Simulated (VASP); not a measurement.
# Sr: single point with PBEsol

Crystal: Sr.

```
CELL_PARAMETERS angstrom
4.31000 0.00000 0.00000
-2.15500 3.73257 0.00000
0.00000 0.00000 6.76800
ATOMIC_POSITIONS crystal
Sr 0.33333 0.66667 0.25000
Sr 0.66667 0.33333 0.75000
```

This cell differs from its parent crystal: strain +0.000 along x and y, -0.040 along z.

```yaml
Program: VASP 6.6.1
Task: single point
Functional: PBEsol
Potentials_or_basis: VASP PAW PBE potentials, release 64 (Sr_sv)
Cutoff: 520 eV
k_mesh: 12 × 12 × 8
Occupations: gaussian, width 0.15 eV
Spin: no spin polarisation
Dipole_correction: no
Further_INCAR_settings: ALGO = Fast; EDIFF = 1e-07; NBANDS = 17
```

```
Pressure               : -0.4 GPa
Band gap on the k mesh : zero (bands 10 and 11 overlap by 0.32 eV)
```

Stress tensor (GPa, compression positive):
```
-0.70  0.00  0.00
 0.00 -0.70  0.00
 0.00  0.00  0.17
```

Levels at points of the mesh, in eV from the Fermi level:
| k point | band 6 | band 7 | band 8 | band 9 | band 10 | band 11 | band 12 | band 13 | band 14 | band 15 |
| --- | --- | --- | --- | --- | --- | --- | --- | --- | --- | --- |
| (0.00, 0.00, 0.00) | -18.44 | -18.44 | -18.43 | -3.70 | -1.07 | 0.21 | 2.22 | 2.22 | 2.48 | 2.69 |
| (0.50, 0.00, 0.00) | -18.52 | -18.49 | -18.46 | -1.21 | -0.60 | 0.07 | 0.17 | 1.38 | 2.00 | 2.03 |
| (0.00, 0.00, 0.50) | -18.46 | -18.46 | -18.46 | -2.70 | -2.70 | 1.38 | 1.38 | 2.18 | 2.18 | 2.18 |
| (0.50, 0.00, 0.50) | -18.49 | -18.49 | -18.49 | -0.86 | -0.86 | 0.22 | 0.22 | 1.36 | 1.36 | 2.86 |

Run time: 4.8 min on 1 thread of Intel Xeon 8259CL, on a shared host, peak memory 0.32 GiB.

Caveat: the cell differs from its parent crystal (strain +0.000 along x and y, -0.040 along z); the PAW data sets were made with another functional, which shifts forces and pressure a little.
